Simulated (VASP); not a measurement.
Runs of VASP 6.6.1 on SnO (rocksalt type). The structure is that of space group Fm-3m (No. 225), or close to it. The cells are those of the table. 

```csv
task,cell,k mesh for the DOS,occupations for the DOS,gap on the mesh (eV),pressure (GPa)
single point,"a = 3.619 Å, angles 60.0°, 2 atoms",-,-,0.12,-0.1
electric field gradients,"a = 3.619 Å, angles 60.0°, 2 atoms",-,-,0.12,0.0
single point,"a = 3.558 Å, angles 60.0°, 2 atoms",-,-,0.08,(b)
single point,"a = 3.678 Å, angles 60.0°, 2 atoms",-,-,0.03,-4.0
electric field gradients,"a = 3.558 Å, angles 60.0°, 2 atoms",-,-,0.08,5.3
electric field gradients,"a = 3.649 Å, angles 60.0°, 2 atoms",-,-,0.05,(a)
single point,"a = 3.649 Å, angles 60.0°, 2 atoms",-,-,0.05,-2.2
```

Alike in all rows: level PBE; potentials or basis VASP PAW PBE potentials, release 64 (Sn_d, O); no spin polarisation; k mesh 14 × 14 × 14; cutoff (eV) 520; smearing fermi-dirac 0.03 eV.

Task: Estimate the missing entries.

Result: (a) -2.1; (b) 5.2.

Caveats: spin-orbit coupling is left out, which moves the levels of the heavy elements.

A k mesh can miss the band edges, and the runs leave out spin-orbit coupling on Sn.

Cost: 7 timed runs behind this (inputs of 2 atoms) needed 35 to 54 s of wall time each (median 39 s), on one MPI rank of Intel Xeon 6975P-C (Granite Rapids). Launch command: `mpirun -np 1 vasp_std > vasp.out`. The hosts were shared, so the times are rough.
